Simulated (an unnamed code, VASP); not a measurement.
# Y in VASP and in the unnamed code

INCAR

```
SYSTEM = Y
ALGO = Normal
EDIFF = 1E-7
EDIFFG = -0.01
ENCUT = 600
GGA = PE
IBRION = 2
ISIF = 3
ISMEAR = 0
LASPH = .True.
LCHARG = .False.
LREAL = .False.
LWAVE = .False.
NELM = 100
NSW = 100
PREC = Accurate
SIGMA = 0.1
```

Contents of KPOINTS:

```
k-points
0
Gamma
  22 22 22
  0 0 0
```

Contents of POSCAR:

```
Y
1.0
   -1.7753264112      1.7753264112      2.5694872898
    1.7753264112     -1.7753264112      2.5694872898
    1.7753264112      1.7753264112     -2.5694872898
Y
1
Direct
    0.0000000000      0.0000000000      0.0000000000
```

Input for the unnamed code:

```yaml
crystal:
  lattice:
    - [-1.7753264112, 1.7753264112, 2.5694872898]
    - [1.7753264112, -1.7753264112, 2.5694872898]
    - [1.7753264112, 1.7753264112, -2.5694872898]
  atoms:
    - { symbol: "Y", position: [0.0, 0.0, 0.0] }
basis:
  ecutwfc: 420
kpoints:
  mp_grid: { grid: [22, 22, 22] }
hamiltonian:
  xc: pbe
scf:
  occupations: { method: gaussian, width: 0.1 }
output:
  forces: true
  stress: true
  eigenvalues: true
relax:
  adjacent_minimum: "off"
  f_tol: 0.01
  max_steps: 80
  cell: { stress_tol: 0.05 }
```

Alike in both runs: task relaxation of cell and atoms; functional PBE; k mesh 22 × 22 × 22; occupations gaussian, width 0.1 eV; no spin polarisation.

|  | VASP | unnamed code |
| --- | --- | --- |
| version | VASP 6.6.1 | unnamed code |
| potentials or method | VASP PAW PBE potentials, release 64 (Y_sv) | scalar-relativistic, plane waves, PAW |
| plane-wave cutoff (eV) | 600 | 420 |
| valence electrons in the cell | 11 | 11 |

VASP gave:

```
gap on the k mesh at the Fermi level, each at its own relaxed structure (eV)  : none
relaxed volume (Å³/atom)                                                      : 32.33
relaxed length of the cell vector where the two differ most in proportion (Å) : 3.576
```

Q: What did the unnamed code give for the same quantities?

A: gap on the k mesh at the Fermi level, each at its own relaxed structure (eV): none; relaxed volume (Å³/atom): 32.43; relaxed length of the cell vector where the two differ most in proportion (Å): 3.579.

A gap of «none» marks a metal or a gap that the smearing closes.
